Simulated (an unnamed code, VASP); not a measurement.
## TiO2 in VASP and in the unnamed code

The input INCAR:

```
SYSTEM = TiO2
ALGO = Normal ; EDIFF = 1E-7
ENCUT = 520 ; GGA = PE
ISIF = 2 ; ISMEAR = 0
LASPH = .TRUE. ; LCHARG = .FALSE.
LDAU = .TRUE. ; LDAUJ = 0 0
LDAUL = 2 -1 ; LDAUPRINT = 1
LDAUTYPE = 2 ; LDAUU = 4 0
LMAXMIX = 4 ; LREAL = .FALSE.
LWAVE = .FALSE. ; NBANDS = 33
NELM = 150 ; PREC = Accurate
SIGMA = 0.05
```

KPOINTS

```
k-points
0
G
  6 6 6
  0 0 0
```

The input POSCAR:

```
TiO2
1.0
    2.6847502805     -2.6848248863     -0.0200337111
    2.6847502805      2.6848248863     -0.0200337111
   -2.6483287093      0.0000000000      4.8834674903
Ti O
2 4
Direct
    0.1250069486      0.8749930514      0.2500000000
    0.8749930514      0.1250069486      0.7500000000
    0.3363578248      0.0863811001      0.6727253715
    0.6636421752      0.9136188999      0.3272746285
    0.9136188999      0.6636421752      0.8272746285
    0.0863811001      0.3363578248      0.1727253715
```

Input for the unnamed code:

```yaml
crystal:
  lattice:
    - [2.6847502805, -2.6848248863, -0.0200337111]
    - [2.6847502805, 2.6848248863, -0.0200337111]
    - [-2.6483287093, 0.0, 4.8834674903]
  atoms:
    - { symbol: Ti, position: [0.1250069486, 0.8749930514, 0.25] }
    - { symbol: Ti, position: [0.8749930514, 0.1250069486, 0.75] }
    - { symbol: O, position: [0.3363578248, 0.0863811001, 0.6727253715] }
    - { symbol: O, position: [0.6636421752, 0.9136188999, 0.3272746285] }
    - { symbol: O, position: [0.9136188999, 0.6636421752, 0.8272746285] }
    - { symbol: O, position: [0.0863811001, 0.3363578248, 0.1727253715] }
basis:
  ecutwfc: 520.0
kpoints:
  mp_grid: { grid: [6, 6, 6] }
hamiltonian:
  xc: pbe
  pseudopotentials: { kind: paw, paw: { folder: soft_1 } }
  hubbard: { sites: [{ species: Ti, l: d, u_eff: 4.0 }] }
scf:
  occupations: { method: gaussian, width: 0.05 }
output:
  forces: true
  stress: true
  eigenvalues: true
```

Alike in both runs: task single point; functional PBE; k mesh 6 × 6 × 6; occupations gaussian, width 0.05 eV; no spin polarisation; Hubbard terms Ti d U = 4.0 eV.

```csv
,VASP,unnamed code
version,VASP 6.6.1,unnamed code
potentials or method,"VASP PAW PBE potentials, release 64 (Ti_sv, O)","scalar-relativistic, plane waves, PAW"
plane-wave cutoff (eV),520,520
valence electrons in the cell,48,48
```

```csv
,VASP,unnamed code,unnamed code less VASP
gap on the k mesh at the Fermi level (eV),2.51,2.45,-0.056
least direct gap on the mesh (eV),2.96,2.89,-0.069
pressure (GPa),5.2,0.9,-4.30
"traceless stress, the component that is largest in VASP (GPa)",-7.02,-5.66,+1.354
rms of the force components (eV/Å),0.279,0.335,+0.0556
```

The programs project onto different local orbitals, so the same U acts differently, and such runs can settle in different states. Atom by atom the forces differ by 0.056 eV/Å (rms over components).

How long it took:

- unnamed code: 7.8 s of wall time on 4 threads of an Arm Neoverse N1, started by `dft run input.yaml --threads 4 --pin off --max-ram 8192MiB --backend cpu --events-out ev --progress --plain --runs-dir out`.

Each time is that of a single run on a shared host, so it is rough. A time includes anything else that the run computed. The unnamed code was a development build.
